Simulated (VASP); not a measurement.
# PtSe2 in VASP: a series of runs

Runs on PtSe2. Level: HSE06. Tasks: single point.

Program: VASP 6.6.1. These are calculated values, not measurements. Logs are shortened: lines on timing, memory, paths and dates and some standing lists are left out, and cuts for length are marked.

### Step 1. The cell of the first run

The structure is monoclinic, space group C2/m (No. 12). The conventional cell has a = 6.458 Å, b = 3.915 Å, c = 5.277 Å, α = 90.00°, β = 90.00°, γ = 90.00°. Within 3.3 Å of Pt (site symmetry 2/m) lie 6 Se at 2.51 to 2.55 Å. Within 3.6 Å of Se (site symmetry m) lie 3 Pt at 2.51 to 2.55 Å and 6 Se at 3.28 to 3.56 Å.

### Step 2. Single point, HSE06 (uniaxial x strain +5.0%)

POSCAR

```
PtSe2
1.0
    3.9150828953      0.0000000000      0.0000000000
   -1.9575414477      3.2291059479      0.0000000000
    0.0000000000      0.0000000000      5.2771565025
Pt Se
1 2
Direct
    0.0000000000      0.0000000000      0.0000000000
    0.3370209755      0.6740419509      0.2385846392
    0.6629790245      0.3259580491      0.7614153608
```

INCAR.step1

```
SYSTEM = PtSe2
PREC     = Accurate       ! precision mode
ENCUT    = 520            ! plane-wave cutoff, eV
EDIFF    = 1E-5           ! SCF threshold, eV
ISMEAR   = -1             ! smearing method
SIGMA    = 0.02           ! smearing width, eV
LREAL    = .FALSE.        ! projectors in reciprocal space
LASPH    = .TRUE.         ! aspherical terms in the spheres
NELM     = 60             ! most SCF steps
ALGO     = Normal         ! electronic algorithm
ISIF     = 2              ! what is computed and relaxed
LWAVE    = .TRUE.         ! write WAVECAR
LCHARG   = .FALSE.        ! write CHGCAR
GGA      = PE             ! functional
NBANDS   = 18             ! bands
KPAR     = 4
```

INCAR.step2

```
SYSTEM = PtSe2
PREC     = Accurate       ! precision mode
ENCUT    = 520            ! plane-wave cutoff, eV
EDIFF    = 1E-7           ! SCF threshold, eV
ISMEAR   = -1             ! smearing method
SIGMA    = 0.02           ! smearing width, eV
LREAL    = .FALSE.        ! projectors in reciprocal space
LASPH    = .TRUE.         ! aspherical terms in the spheres
NELM     = 60             ! most SCF steps
ALGO     = Normal         ! electronic algorithm
ISIF     = 2              ! what is computed and relaxed
LWAVE    = .FALSE.        ! write WAVECAR
LCHARG   = .FALSE.        ! write CHGCAR
GGA      = PE             ! functional
LHFCALC  = .TRUE.         ! exact exchange
HFSCREEN = 0.2079         ! screening, 1/A
PRECFOCK = Normal       
ISTART   = 1            
NBANDS   = 18             ! bands
KPAR     = 4
```

KPOINTS

```
regular mesh
0
G
  6 6 4
  0 0 0
```

Potentials or basis: VASP PAW PBE potentials, release 64 (Pt, Se).

Launch:

```
cat potpaw_PBE.64/Pt/POTCAR potpaw_PBE.64/Se/POTCAR > POTCAR
cp INCAR.step1 INCAR
mpirun -np 4 vasp_std > vasp.out
cp INCAR.step2 INCAR
mpirun -np 4 vasp_std > vasp.out
```

OUTCAR:

```text
SYSTEM = PtSe2
   PREC = Accurate
   ENCUT = 520
   EDIFF = 1E-7
   ISMEAR = -1
   LREAL = .FALSE.
   LASPH = .TRUE.
   NELM = 60
   ISIF = 2
   GGA = PE
   LHFCALC = .TRUE.
   HFSCREEN = 0.2079
   PRECFOCK = Normal
   ISTART = 1

 ion  position               nearest neighbor table
   1  0.000  0.000  0.000-   2 2.51   3 2.51   3 2.55   2 2.55   2 2.55   3 2.55
   2  0.337  0.674  0.239-   1 2.51   1 2.55   1 2.55
   3  0.663  0.326  0.761-   1 2.51   1 2.55   1 2.55

  Warning from LATTYP: Monoclinic adjustment (A1->A3, A2->A1, A3->A2)!
  LATTYP: Found a base centered orthorhombic cell.
 ALAT       =     3.9150828953
 B/A-ratio  =     1.6495721977
 C/A-ratio  =     1.3479041552

  Lattice vectors:

 A1 = (   1.9575414477,  -3.2291059479,   0.0000000000)
 A2 = (   1.9575414476,   3.2291059479,   0.0000000000)
 A3 = (   0.0000000000,   0.0000000000,   5.2771565025)

Analysis of symmetry for initial positions (statically):
=====================================================================
 Subroutine PRICEL returns:
 Original cell was already a primitive cell.

 Routine SETGRP: Setting up the symmetry group for a
 base centered orthorhombic supercell.

 Subroutine GETGRP returns: Found  4 space group operations
 (whereof  4 operations were pure point group operations)
 out of a pool of  8 trial point group operations.

The static configuration has the point symmetry C_2h.

Analysis of symmetry for dynamics (positions and initial velocities):
=====================================================================
 Subroutine PRICEL returns:
 Original cell was already a primitive cell.

 Routine SETGRP: Setting up the symmetry group for a
 base centered orthorhombic supercell.

 Subroutine GETGRP returns: Found  4 space group operations
 (whereof  4 operations were pure point group operations)
 out of a pool of  8 trial point group operations.

The dynamic configuration has the point symmetry C_2h.

 Subroutine INISYM returns: Found  4 space group operations
 (whereof  4 operations are pure point group operations),
 and found     1 'primitive' translations

----------------------------------------------------------------------------------------

                                     Primitive cell

  volume of cell :      66.7150

  direct lattice vectors                    reciprocal lattice vectors
     3.915082895  0.000000000  0.000000000     0.255422433  0.154841621  0.000000000
    -1.957541448  3.229105948  0.000000000     0.000000000  0.309683242  0.000000000
     0.000000000  0.000000000  5.277156502     0.000000000  0.000000000  0.189495991

  length of vectors
     3.915082895  3.776121521  5.277156502     0.298691391  0.309683242  0.189495991

  position of ions in fractional coordinates (direct lattice)
     0.000000000  0.000000000  0.000000000
     0.337020976  0.674041951  0.238584639
     0.662979024  0.325958049  0.761415361

  ion indices of the primitive-cell ions
   primitive index   ion index
                 1           1
                 2           2
                 3           3

----------------------------------------------------------------------------------------

 KPOINTS: regular mesh

Automatic generation of k-mesh.
 Grid dimensions read from file:
 generate k-points for:    6    6    4

 Generating k-lattice:

  Cartesian coordinates                     Fractional coordinates (reciprocal lattice)
     0.042570406  0.025806937  0.000000000     0.166666667 -0.000000000  0.000000000
     0.000000000  0.051613874  0.000000000     0.000000000  0.166666667  0.000000000
     0.000000000  0.000000000  0.047373998     0.000000000  0.000000000  0.250000000

  Length of vectors
     0.049781899  0.051613874  0.047373998

  Shift w.r.t. Gamma in fractional coordinates (k-lattice)
     0.000000000  0.000000000  0.000000000

 Subroutine IBZKPT returns following result:
 ===========================================

 Found     47 irreducible k-points:

 Following reciprocal coordinates:
            Coordinates               Weight
  0.000000  0.000000  0.000000      1.000000
  0.166667 -0.000000  0.000000      4.000000
  0.333333  0.000000  0.000000      4.000000
  0.500000  0.000000  0.000000      2.000000
  0.000000  0.166667  0.000000      2.000000
  0.166667  0.166667  0.000000      4.000000
[... 16 lines left out ...]
 -0.166667 -0.166667  0.250000      4.000000
  0.333333  0.166667  0.250000      4.000000
 [... further k-points ...]
   k-points           NKPTS =     47   k-points in BZ     NKDIM =    144   number of bands    NBANDS=     18
   number of dos      NEDOS =    301   number of ions     NIONS =      3
   total plane-waves  NPLWV =  33600
   dimension x,y,z NGX =    30 NGY =   28 NGZ =   40
   dimension x,y,z NGXF=    60 NGYF=   56 NGZF=   80
   ions per type =               1   2
   NGX,Y,Z   is equivalent  to a cutoff of  12.74, 12.33, 12.60 a.u.
   NGXF,Y,Z  is equivalent  to a cutoff of  25.48, 24.65, 25.20 a.u.
 SYSTEM =  PtSe2
   PREC   = accura    normal or accurate (medium, high low for compatibility)
   ISTART =      1    job   : 0-new  1-cont  2-samecut
   ICHARG =      0    charge: 1-file 2-atom 10-const
   ISPIN  =      1    spin polarized calculation?
   LNONCOLLINEAR =      F non collinear calculations
   LSORBIT =      F    spin-orbit coupling
   LASPH  =      T    aspherical Exc in radial PAW
   ENCUT  =  520.0 eV  38.22 Ry    6.18 a.u.   7.28  7.02  9.81*2*pi/ulx,y,z
   NELM   =     60;   NELMIN=  2; NELMDL=  0     # of ELM steps
   EDIFF  = 0.1E-06   stopping-criterion for ELM
   LREAL  =      F    real-space projection
   EDIFFG = 0.1E-05   stopping-criterion for IOM
   NSW    =      0    number of steps for IOM
   IBRION =     -1    ionic relax: 0-MD 1-quasi-New 2-CG
   NFREE  =      0    steps in history (QN), initial steepest desc. (CG)
   ISIF   =      2    stress and relaxation
   ISYM   =      3    0-nonsym 1-usesym 2-fastsym
   POTIM  = 0.5000    time-step for ionic-motion
   TEBEG  =    0.0;   TEEND  =   0.0 temperature during run
   PSTRESS=    0.0 pullay stress
   NELECT =      22.0000    total number of electrons
   NUPDOWN=      -1.0000    fix difference up-down
   EMIN   =  10.00;   EMAX   =-10.00  energy-range for DOS
   EFERMI =   0.00;   METHOD = LEGACY
   ISMEAR =    -1;   SIGMA  =   0.02  broadening in eV -4-tet -1-fermi 0-gaus
   EFERMI_NEDOS =   21; number of points for ismear=-14 and -15
   IALGO  =     38    algorithm
   IMIX   =      1    mixing-type and parameters
     AMIX     =   0.40;   BMIX     =  1.00
     AMIX_MAG =   1.60;   BMIX_MAG =  1.00
  volume/ion in A,a.u.               =      22.24       150.07
  Fermi-wavevector in a.u.,A,eV,Ry     =   1.131031  2.137339 17.405007  1.279232
  Thomas-Fermi vector in A             =   2.267729
   LORBIT       =      0    0 simple, 1 ext, 2 COOP (PROOUT), +10 PAW based schemes
   GGA     = PE    functional components
   LHFCALC =     T    Hartree Fock is set to
   PRECFOCK=normal    Normal, Fast or Accurate (Low or Medium for compatibility)
   ENCUT4O =  -1.0   cutoff for four orbital integrals eV
   NKREDX  =     1    reduce k-point grid by
   NKREDY  =     1    reduce k-point grid by
   NKREDZ  =     1    reduce k-point grid by
   AEXX    =    0.2500 exact exchange contribution
   HFSCREEN=    0.2079 screening length (either q_TF or 0.3 A-1)
   HFSCREENC=   0.2079 screening length for correlation (either q_TF or 0.3 A-1)
   ENCUTFOCK=  -1.0 apply spherical cutoff to Coloumb kernel
   IVDW    =     0    specifies the selected vdW correction
   LEPSILON=     F    determine dielectric tensor
   LRPA    =     F    only Hartree local field effects (RPA)
 non-spin polarized calculation
  energy-cutoff  :      520.00
  volume of cell :       66.71
 maximum number of plane-waves:      1816
 NGX is ok and might be reduce to    30

 number of electron      21.9999998 magnetization

 Free energy of the ion-electron system (eV)
  ---------------------------------------------------
  ext. energy  EPLUGINS =         0.00000000
  ---------------------------------------------------
  free energy    TOTEN  =       -17.14274080 eV

  energy without entropy =      -17.14263222  energy(sigma->0) =      -17.14268651

 E-fermi :   5.3487     XC(G=0):  -8.3816

 val. band max:        5.2843119786   @ k =   0.0000   0.0000   0.0000
 cond. band min:       5.4437593940   @ k =  -0.3333   0.0000   0.2500
 fundamental gap:      0.1594474154
 Fermi energy:         5.3487106309

 k-point     1 :       0.0000    0.0000    0.0000
  band No.  band energies     occupation
      1     -11.6338      2.00000
      2      -8.9470      2.00000
      3      -2.3694      2.00000
      4      -1.8837      2.00000
      5      -1.7734      2.00000
      6       0.2987      2.00000
[... 10 lines left out ...]
     17      13.4001      0.00000
     18      16.9273      0.00000

 k-point     2 :       0.1667   -0.0000    0.0000
  band No.  band energies     occupation
      1     -11.3406      2.00000
      2      -9.0685      2.00000
      3      -2.0449      2.00000
      4      -1.6578      2.00000
      5      -1.5903      2.00000
      6       0.0029      2.00000
[... 10 lines left out ...]
     17      14.0996      0.00000
     18      14.8411      0.00000

 k-point     3 :       0.3333    0.0000    0.0000
  band No.  band energies     occupation
      1     -10.6023      2.00000
      2      -9.3641      2.00000
      3      -1.9736      2.00000
      4      -1.1994      2.00000
      5      -0.9109      2.00000
      6      -0.6862      2.00000
[... 10 lines left out ...]
     17      14.0521      0.00000
     18      14.5132      0.00000

 k-point     4 :       0.5000    0.0000    0.0000
  band No.  band energies     occupation
      1      -9.9171      2.00000
      2      -9.7566      2.00000
      3      -2.6457      2.00000
      4      -1.0751      2.00000
      5      -0.6616      2.00000
      6       0.4706      2.00000
[... 375 lines left out ...]
      4      -1.4402      2.00000
      5      -1.1044      2.00000
      6      -0.3842      2.00000
[... 10 lines left out ...]
     17      13.2631      0.00000
     18      15.2939      0.00000

 k-point    23 :      -0.1667   -0.1667    0.2500
  band No.  band energies     occupation
      1     -10.6299      2.00000
      2      -9.4598      2.00000
      3      -1.9101      2.00000
      4      -1.4282      2.00000
      5      -1.0770      2.00000
      6      -0.4246      2.00000
[... 10 lines left out ...]
     17      13.3080      0.00000
     18      15.3928      0.00000

 k-point    24 :       0.3333    0.1667    0.2500
  band No.  band energies     occupation
      1      -9.9231      2.00000
      2      -9.6815      2.00000
      3      -2.3212      2.00000
      4      -1.3502      2.00000
      5      -0.8063      2.00000
      6      -0.3221      2.00000
[... 10 lines left out ...]
     17      14.1142      0.00000
     18      15.2846      0.00000

 [... further k-points ...]
[... 5 lines left out ...]
  --------------------------------------------------------------------------------------
  -------------------------------------------------------------------------------------
  Total       -3.8870816     -1.3468316     -0.4824650      0.0000000      0.2569701     -0.0000000
  in kB      -93.3492869    -32.3445159    -11.5865251      0.0000000      6.1712038     -0.0000000
  external PRESSURE =     -45.7601093 kB  Pullay stress =       0.0000000 kB

 VOLUME and BASIS-vectors are now :
 -----------------------------------------------------------------------------
  energy-cutoff  :      520.00
  volume of cell :       66.71
      direct lattice vectors                 reciprocal lattice vectors
     3.915082895  0.000000000  0.000000000     0.255422433  0.154841621  0.000000000
    -1.957541448  3.229105948  0.000000000     0.000000000  0.309683242  0.000000000
     0.000000000  0.000000000  5.277156502     0.000000000  0.000000000  0.189495991

 POSITION                                       TOTAL-FORCE (eV/Angst)
 -----------------------------------------------------------------------------------
      0.00000      0.00000      0.00000         0.000000      0.000000      0.000000
      0.00000      2.17655      1.25905        -0.000000      0.013587     -0.321954
      1.95754      1.05255      4.01811         0.000000     -0.013587      0.321954
 -----------------------------------------------------------------------------------
    total drift:                               -0.000004     -0.000003     -0.000001

  FREE ENERGIE OF THE ION-ELECTRON SYSTEM (eV)
  ---------------------------------------------------
  free  energy   TOTEN  =       -17.1427408037 eV

  energy  without entropy=      -17.1426322151  energy(sigma->0) =      -17.14268651
```

Wall time 76 min (4 MPI ranks of Intel Xeon Platinum 8259CL at 2.50GHz (Skylake/Cascade Lake), shared host); peak memory 0.35 GiB.

What came out:

```yaml
Free_energy: -17.1427 eV
Pressure: -4.6 GPa
Largest_force: 0.322 eV/Å
Band_gap_on_the_k_mesh: 0.16 eV (least direct gap 1.19 eV)
```

Forces on the atoms (eV/Å):
```
Pt   0.000  0.000  0.000
Se   0.000  0.014 -0.322
Se   0.000 -0.014  0.322
```

Levels at points of the mesh, in eV from the valence-band top:
```
           k point  band 9  band 10  band 11  band 12  band 13  band 14
(0.00, 0.00, 0.00)   -1.62    -1.31     0.00     1.68     1.69     4.23
(0.50, 0.00, 0.00)   -3.88    -3.71    -3.58     0.90     2.44     5.04
(0.00, 0.50, 0.00)   -4.17    -3.58    -3.55     0.99     2.33     4.60
(0.00, 0.00, 0.50)   -2.40    -1.88    -1.60     2.28     2.33     5.14
(0.50, 0.00, 0.50)   -4.04    -3.26    -1.82     1.35     1.56     4.95
(0.00, 0.50, 0.50)   -3.87    -3.67    -1.73     1.25     1.64     4.63
```

Caveat: the cell differs from its parent crystal (uniaxial x strain +5.0%); the stress differs along the axes, from -9 to -1 GPa; the PAW data sets were made with another functional, which shifts forces and pressure a little; spin-orbit coupling is left out, which moves the levels of the heavy elements. A k mesh can miss the band edges.

### Step 3. Single point, HSE06 (uniaxial z strain -1.0%)

POSCAR

```
PtSe2
1.0
    3.7286503765      0.0000000000      0.0000000000
   -1.8643251883      3.2291059479      0.0000000000
    0.0000000000      0.0000000000      5.2243849375
Pt Se
1 2
Direct
    0.0000000000      0.0000000000      0.0000000000
    0.3333333333      0.6666666667      0.2484405954
    0.6666666667      0.3333333333      0.7515594046
```

INCAR.step1

```
SYSTEM = PtSe2
ALGO = Normal
EDIFF = 1E-5
ENCUT = 520
GGA = PE
ISIF = 2
ISMEAR = -1
KPAR = 4
LASPH = .TRUE.
LREAL = .FALSE.
LWAVE = .TRUE.
NBANDS = 18
NELM = 60
PREC = Accurate
SIGMA = 0.02
```

INCAR.step2

```
SYSTEM = PtSe2
ALGO = Normal
EDIFF = 1E-6
ENCUT = 520
GGA = PE
HFSCREEN = 0.2079
ISIF = 2
ISMEAR = -1
ISTART = 1
KPAR = 4
LASPH = .TRUE.
LCHARG = .TRUE.
LHFCALC = .TRUE.
LREAL = .FALSE.
LVHAR = .TRUE.
LWAVE = .FALSE.
NBANDS = 18
NELM = 60
PREC = Accurate
PRECFOCK = Normal
SIGMA = 0.02
```

KPOINTS

```
k-points
0
G
  6 6 4
  0 0 0
```

Potentials or basis: VASP PAW PBE potentials, release 64 (Pt, Se).

Launch:

```
cat potpaw_PBE.64/Pt/POTCAR potpaw_PBE.64/Se/POTCAR > POTCAR
cp INCAR.step1 INCAR
mpirun -np 4 vasp_std > vasp.out
cp INCAR.step2 INCAR
mpirun -np 4 vasp_std > vasp.out
```

Wall time 24 min (4 MPI ranks of Oxide Virtual Turin-like, shared host); peak memory 0.28 GiB.

It converged, with:

```
Free energy            : -17.2137 eV
Pressure               : -0.5 GPa
Largest force          : 0.319 eV/Å
Band gap on the k mesh : 0.08 eV (least direct gap 1.36 eV)
```

Forces in eV/Å, atoms in the order of the input:
```
Pt   0.000  0.000  0.000
Se   0.000  0.000 -0.319
Se   0.000  0.000  0.319
```

Stress tensor (GPa, compression positive):
```
-0.70  0.00  0.00
 0.00 -0.70  0.00
 0.00  0.00 -0.08
```

Levels at points of the mesh, in eV from the valence-band top:
| k point | band 8 | band 9 | band 10 | band 11 | band 12 | band 13 | band 14 | band 15 |
| --- | --- | --- | --- | --- | --- | --- | --- | --- |
| (0.00, 0.00, 0.00) | -3.68 | -1.49 | -1.49 | 0.00 | 1.57 | 1.57 | 4.06 | 4.59 |
| (0.50, 0.00, 0.00) | -4.57 | -4.32 | -4.04 | -3.83 | 0.80 | 2.43 | 5.08 | 6.13 |
| (0.00, 0.00, 0.50) | -3.48 | -2.53 | -1.87 | -1.87 | 2.37 | 2.37 | 5.12 | 6.74 |
| (0.50, 0.00, 0.50) | -4.63 | -4.31 | -3.40 | -2.00 | 1.12 | 1.72 | 4.79 | 5.16 |

Caveat: the cell differs from its parent crystal (uniaxial z strain -1.0%); the PAW data sets were made with another functional, which shifts forces and pressure a little; spin-orbit coupling is left out, which moves the levels of the heavy elements. A k mesh can miss the band edges.
